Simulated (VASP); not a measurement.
# Ge2Sb2Se (C2/m) in VASP: single point with PBE

Aim: the single point of Ge2Sb2Se with PBE.

All numbers are computed with VASP 6.6.1; they aren't measurements. Logs are shortened: lines on timing, memory, paths and dates and some standing lists are left out, and cuts for length are marked.

### Step 1. The cell of the first run

The structure is monoclinic, space group C2/m (No. 12). Conventional cell: a = 9.836 Å, b = 5.719 Å, c = 5.939 Å, α = 90.00°, β = 112.67°, γ = 90.00°. Within 3.8 Å of Ge (site symmetry -1) lie 2 Ge at 2.86 Å and 2 Sb at 2.97 Å and 2 Se at 3.36 Å. Within 3.7 Å of Sb (site symmetry -1) lie 2 Se at 2.84 Å and 2 Sb at 2.86 Å and 2 Ge at 2.97 Å. Within 3.7 Å of Se (site symmetry 2/m) lie 4 Sb at 2.84 Å and 4 Ge at 3.36 Å.

The cell was generated, and may not be a known phase.

### Step 2. Single point, PBE

The input, INCAR:

```
PREC = Accurate
ENCUT = 500
EDIFF = 1E-6
ISMEAR = 0
SIGMA = 0.15
LREAL = F
LASPH = T
NELM = 120
ALGO = Normal
ISIF = 2
LWAVE = F
LCHARG = T
GGA = PE
LELF = T
LVHAR = T
NBANDS = 30
GGA_COMPAT = F
```

The input, KPOINTS:

```
regular mesh
0
Gamma
  3 3 2
```

The input, POSCAR:

```
Ge2Sb2Se
1.0
    4.9172510937     -2.8597017446      0.0869038360
    4.9172510937      2.8597017446      0.0869038360
   -2.3852296460      0.0000000000      5.4386685528
Ge Sb Se
2 2 1
Direct
    0.0000000000      0.5000000000      0.5000000000
    0.5000000000      0.0000000000      0.5000000000
    0.0000000000      0.5000000000      0.0000000000
    0.5000000000      0.0000000000      0.0000000000
    0.5000000000      0.5000000000      0.0000000000
```

Potentials or basis: VASP PAW PBE potentials, release 64 (Ge_d, Sb, Se).

Command:

```
$ cat potpaw_PBE.64/Ge_d/POTCAR potpaw_PBE.64/Sb/POTCAR potpaw_PBE.64/Se/POTCAR > POTCAR
$ mpirun -np 1 vasp_std > vasp.out
```

OUTCAR:

```text
PREC = Accurate
   ENCUT = 500
   EDIFF = 1E-6
   ISMEAR = 0
   LREAL = F
   LASPH = T
   NELM = 120
   ISIF = 2
   GGA = PE

 ion  position               nearest neighbor table
   1  0.000  0.500  0.500-   2 2.86   2 2.86   3 2.97   3 2.97
   2  0.500  0.000  0.500-   1 2.86   1 2.86   4 2.97   4 2.97
   3  0.000  0.500  0.000-   5 2.84   5 2.84   4 2.86   4 2.86   1 2.97   1 2.97
   4  0.500  0.000  0.000-   5 2.84   5 2.84   3 2.86   3 2.86   2 2.97   2 2.97
   5  0.500  0.500  0.000-   3 2.84   4 2.84   4 2.84   3 2.84

  LATTYP: Found a base centered monoclinic cell.
 ALAT       =     9.8360379412
 B/A-ratio  =     0.5814743216
 C/A-ratio  =     0.6037719125
 COS(beta)  =    -0.3853948206

  Lattice vectors:

 A1 = (   4.9172510937,  -2.8597017446,   0.0869038360)
 A2 = (   4.9172510937,   2.8597017446,   0.0869038360)
 A3 = (  -2.3852296460,   0.0000000000,   5.4386685528)

Analysis of symmetry for initial positions (statically):
=====================================================================
 Subroutine PRICEL returns:
 Original cell was already a primitive cell.

 Routine SETGRP: Setting up the symmetry group for a
 base centered monoclinic supercell.

 Subroutine GETGRP returns: Found  4 space group operations
 (whereof  4 operations were pure point group operations)
 out of a pool of  4 trial point group operations.

The static configuration has the point symmetry C_2h.

Analysis of symmetry for dynamics (positions and initial velocities):
=====================================================================
 Subroutine PRICEL returns:
 Original cell was already a primitive cell.

 Routine SETGRP: Setting up the symmetry group for a
 base centered monoclinic supercell.

 Subroutine GETGRP returns: Found  4 space group operations
 (whereof  4 operations were pure point group operations)
 out of a pool of  4 trial point group operations.

The dynamic configuration has the point symmetry C_2h.

 Subroutine INISYM returns: Found  4 space group operations
 (whereof  4 operations are pure point group operations),
 and found     1 'primitive' translations

----------------------------------------------------------------------------------------

                                     Primitive cell

  volume of cell :     154.1413

  direct lattice vectors                    reciprocal lattice vectors
     4.917251094 -2.859701745  0.086903836     0.100900753 -0.174843408  0.044251909
     4.917251094  2.859701745  0.086903836     0.100900753  0.174843408  0.044251909
    -2.385229646  0.000000000  5.438668553    -0.003224562  0.000000000  0.182454340

  length of vectors
     5.689007353  5.689007353  5.938723440     0.206662553  0.206662553  0.182482832

  position of ions in fractional coordinates (direct lattice)
     0.000000000  0.500000000  0.500000000
     0.500000000  0.000000000  0.500000000
     0.000000000  0.500000000  0.000000000
     0.500000000  0.000000000  0.000000000
     0.500000000  0.500000000  0.000000000

  ion indices of the primitive-cell ions
   primitive index   ion index
                 1           1
                 2           2
                 3           3
                 4           4
                 5           5

----------------------------------------------------------------------------------------

 KPOINTS: regular mesh

Automatic generation of k-mesh.
 Grid dimensions read from file:
 generate k-points for:    3    3    2

 Generating k-lattice:

  Cartesian coordinates                     Fractional coordinates (reciprocal lattice)
     0.033633584 -0.058281136  0.014750636     0.333333333  0.000000000  0.000000000
     0.033633584  0.058281136  0.014750636     0.000000000  0.333333333  0.000000000
    -0.001612281  0.000000000  0.091227170     0.000000000  0.000000000  0.500000000

  Length of vectors
     0.068887518  0.068887518  0.091241416

  Shift w.r.t. Gamma in fractional coordinates (k-lattice)
     0.000000000  0.000000000  0.000000000

 Subroutine IBZKPT returns following result:
 ===========================================

 Found      8 irreducible k-points:

 Following reciprocal coordinates:
            Coordinates               Weight
  0.000000  0.000000  0.000000      1.000000
  0.333333 -0.000000  0.000000      4.000000
  0.333333  0.333333  0.000000      2.000000
 -0.333333  0.333333  0.000000      2.000000
  0.000000  0.000000  0.500000      1.000000
  0.333333 -0.000000  0.500000      4.000000
  0.333333  0.333333  0.500000      2.000000
 -0.333333  0.333333  0.500000      2.000000
   k-points           NKPTS =      8   k-points in BZ     NKDIM =      8   number of bands    NBANDS=     30
   number of dos      NEDOS =    301   number of ions     NIONS =      5
   total plane-waves  NPLWV =  84672
   dimension x,y,z NGX =    42 NGY =   42 NGZ =   48
   dimension x,y,z NGXF=    84 NGYF=   84 NGZF=   96
   ions per type =               2   2   1
   NGX,Y,Z   is equivalent  to a cutoff of  12.27, 12.27, 13.44 a.u.
   NGXF,Y,Z  is equivalent  to a cutoff of  24.55, 24.55, 26.87 a.u.
 SYSTEM =  unknown system
   PREC   = accura    normal or accurate (medium, high low for compatibility)
   ISTART =      0    job   : 0-new  1-cont  2-samecut
   ICHARG =      2    charge: 1-file 2-atom 10-const
   ISPIN  =      1    spin polarized calculation?
   LNONCOLLINEAR =      F non collinear calculations
   LSORBIT =      F    spin-orbit coupling
   LASPH  =      T    aspherical Exc in radial PAW
   ENCUT  =  500.0 eV  36.75 Ry    6.06 a.u.  10.37 10.37 10.83*2*pi/ulx,y,z
   NELM   =    120;   NELMIN=  2; NELMDL= -5     # of ELM steps
   EDIFF  = 0.1E-05   stopping-criterion for ELM
   LREAL  =      F    real-space projection
   EDIFFG = 0.1E-04   stopping-criterion for IOM
   NSW    =      0    number of steps for IOM
   IBRION =     -1    ionic relax: 0-MD 1-quasi-New 2-CG
   NFREE  =      0    steps in history (QN), initial steepest desc. (CG)
   ISIF   =      2    stress and relaxation
   ISYM   =      2    0-nonsym 1-usesym 2-fastsym
   POTIM  = 0.5000    time-step for ionic-motion
   TEBEG  =    0.0;   TEEND  =   0.0 temperature during run
   PSTRESS=    0.0 pullay stress
   NELECT =      44.0000    total number of electrons
   NUPDOWN=      -1.0000    fix difference up-down
   EMIN   =  10.00;   EMAX   =-10.00  energy-range for DOS
   EFERMI =   0.00;   METHOD = LEGACY
   ISMEAR =     0;   SIGMA  =   0.15  broadening in eV -4-tet -1-fermi 0-gaus
   EFERMI_NEDOS =   21; number of points for ismear=-14 and -15
   IALGO  =     38    algorithm
   IMIX   =      4    mixing-type and parameters
     AMIX     =   0.40;   BMIX     =  1.00
     AMIX_MAG =   1.60;   BMIX_MAG =  1.00
  volume/ion in A,a.u.               =      30.83       208.04
  Fermi-wavevector in a.u.,A,eV,Ry     =   1.077919  2.036971 15.808733  1.161909
  Thomas-Fermi vector in A             =   2.213844
   LORBIT       =      0    0 simple, 1 ext, 2 COOP (PROOUT), +10 PAW based schemes
   GGA     = PE    functional components
   LHFCALC =     F    Hartree Fock is set to
   AEXX    =    0.0000 exact exchange contribution
   IVDW    =     0    specifies the selected vdW correction
   LEPSILON=     F    determine dielectric tensor
   LRPA    =     F    only Hartree local field effects (RPA)
 non-spin polarized calculation
 Gauss-broadening in eV      SIGMA  =   0.15
  energy-cutoff  :      500.00
  volume of cell :      154.14
 maximum number of plane-waves:      3936
 NGX is ok and might be reduce to    42

 number of electron      44.0000020 magnetization

 Free energy of the ion-electron system (eV)
  ---------------------------------------------------
  ext. energy  EPLUGINS =         0.00000000
  ---------------------------------------------------
  free energy    TOTEN  =       -18.33492130 eV

  energy without entropy =      -18.30093098  energy(sigma->0) =      -18.31792614

 E-fermi :   4.4000     XC(G=0):  -8.8268

 val. band max:        4.3025555668   @ k =   0.0000   0.0000   0.5000
 cond. band min:       4.4775538844   @ k =   0.3333  -0.0000   0.0000
 fundamental gap:      0.1749983176
 Fermi energy:         4.3999612934

 k-point     1 :       0.0000    0.0000    0.0000
  band No.  band energies     occupation
      1     -20.4603      2.00000
      2     -20.4534      2.00000
      3     -20.4491      2.00000
      4     -20.4443      2.00000
      5     -20.4364      2.00000
      6     -20.4198      2.00000
[... 22 lines left out ...]
     29       8.2565      0.00000
     30       9.6707      0.00000

 k-point     2 :       0.3333   -0.0000    0.0000
  band No.  band energies     occupation
      1     -20.4542      2.00000
      2     -20.4506      2.00000
      3     -20.4504      2.00000
      4     -20.4459      2.00000
      5     -20.4163      2.00000
      6     -20.4034      2.00000
[... 22 lines left out ...]
     29       8.8533      0.00000
     30       9.3195      0.00000

 k-point     3 :       0.3333    0.3333    0.0000
  band No.  band energies     occupation
      1     -20.4603      2.00000
      2     -20.4533      2.00000
      3     -20.4492      2.00000
      4     -20.4443      2.00000
      5     -20.4364      2.00000
      6     -20.4198      2.00000
[... 22 lines left out ...]
     29       9.1747      0.00000
     30       9.8304      0.00000

 k-point     4 :      -0.3333    0.3333    0.0000
  band No.  band energies     occupation
      1     -20.4542      2.00000
      2     -20.4506      2.00000
      3     -20.4503      2.00000
      4     -20.4460      2.00000
      5     -20.4162      2.00000
      6     -20.4033      2.00000
[... 22 lines left out ...]
     29       9.1104      0.00000
     30       9.7079      0.00000

 k-point     5 :       0.0000    0.0000    0.5000
  band No.  band energies     occupation
      1     -20.4603      2.00000
      2     -20.4534      2.00000
      3     -20.4492      2.00000
      4     -20.4444      2.00000
      5     -20.4365      2.00000
      6     -20.4198      2.00000
[... 22 lines left out ...]
     29       8.2893      0.00000
     30       9.3872      0.00000

 k-point     6 :       0.3333   -0.0000    0.5000
  band No.  band energies     occupation
      1     -20.4542      2.00000
      2     -20.4507      2.00000
      3     -20.4504      2.00000
      4     -20.4460      2.00000
      5     -20.4163      2.00000
      6     -20.4034      2.00000
[... 22 lines left out ...]
     29       8.1124      0.00000
     30       8.5838      0.00000

 k-point     7 :       0.3333    0.3333    0.5000
  band No.  band energies     occupation
      1     -20.4603      2.00000
      2     -20.4533      2.00000
      3     -20.4493      2.00000
      4     -20.4444      2.00000
      5     -20.4365      2.00000
      6     -20.4198      2.00000
[... 22 lines left out ...]
     29       8.6187      0.00000
     30      10.5867      0.00000

 k-point     8 :      -0.3333    0.3333    0.5000
  band No.  band energies     occupation
      1     -20.4542      2.00000
      2     -20.4507      2.00000
      3     -20.4504      2.00000
      4     -20.4460      2.00000
      5     -20.4163      2.00000
      6     -20.4033      2.00000
[... 22 lines left out ...]
     29       7.1552      0.00000
     30       8.1665      0.00000

------------------------ aborting loop because EDIFF is reached ----------------------------------------

  FORCE on cell =-STRESS in cart. coord.  units (eV):
  Direction    XX          YY          ZZ          XY          YZ          ZX
  --------------------------------------------------------------------------------------
  -------------------------------------------------------------------------------------
  Total        0.4460730      0.1753284     -0.4787624      0.0000000      0.0000000     -0.1202350
  in kB        4.6365781      1.8224012     -4.9763590      0.0000000      0.0000000     -1.2497487
  external PRESSURE =       0.4942068 kB  Pullay stress =       0.0000000 kB

 VOLUME and BASIS-vectors are now :
 -----------------------------------------------------------------------------
  energy-cutoff  :      500.00
  volume of cell :      154.14
      direct lattice vectors                 reciprocal lattice vectors
     4.917251094 -2.859701745  0.086903836     0.100900753 -0.174843408  0.044251909
     4.917251094  2.859701745  0.086903836     0.100900753  0.174843408  0.044251909
    -2.385229646  0.000000000  5.438668553    -0.003224562  0.000000000  0.182454340

 POSITION                                       TOTAL-FORCE (eV/Angst)
 -----------------------------------------------------------------------------------
      1.26601      1.42985      2.76279         0.000000     -0.000000      0.000000
      1.26601     -1.42985      2.76279         0.000000     -0.000000     -0.000000
      2.45863      1.42985      0.04345         0.000000      0.000000      0.000000
      2.45863     -1.42985      0.04345         0.000000      0.000000     -0.000000
      4.91725      0.00000      0.08690         0.000000      0.000000      0.000000
 -----------------------------------------------------------------------------------
    total drift:                                0.000000     -0.000000      0.000000

  FREE ENERGIE OF THE ION-ELECTRON SYSTEM (eV)
  ---------------------------------------------------
  free  energy   TOTEN  =       -18.3349213025 eV

  energy  without entropy=      -18.3009309781  energy(sigma->0) =      -18.31792614
```

It took 65 s on 1 thread of Intel Xeon 8481C, shared host; peak memory 0.28 GiB.

Results:

```yaml
Free_energy: -18.3349 eV
Pressure: 0.0 GPa
Band_gap_on_the_k_mesh: zero (bands 22 and 23 overlap by 0.64 eV)
```

Stress tensor (GPa, compression positive):
```
 0.46  0.00 -0.12
 0.00  0.18  0.00
-0.12  0.00 -0.50
```

Levels at points of the mesh, in eV from the Fermi level:
| k point | band 20 | band 21 | band 22 | band 23 | band 24 | band 25 |
| --- | --- | --- | --- | --- | --- | --- |
| (0.00, 0.00, 0.00) | -2.73 | -1.77 | -1.61 | 1.36 | 2.06 | 2.27 |
| (0.00, 0.00, 0.50) | -2.63 | -0.69 | -0.67 | -0.10 | 1.01 | 1.70 |

Caveat: the k points lie up to 0.57 Å⁻¹ apart, too coarse for converged energies and pressures of a metal; spin-orbit coupling is left out, which moves the levels of the heavy elements.

The gap in the log of VASP goes by the Fermi energy; the results here count the filled bands.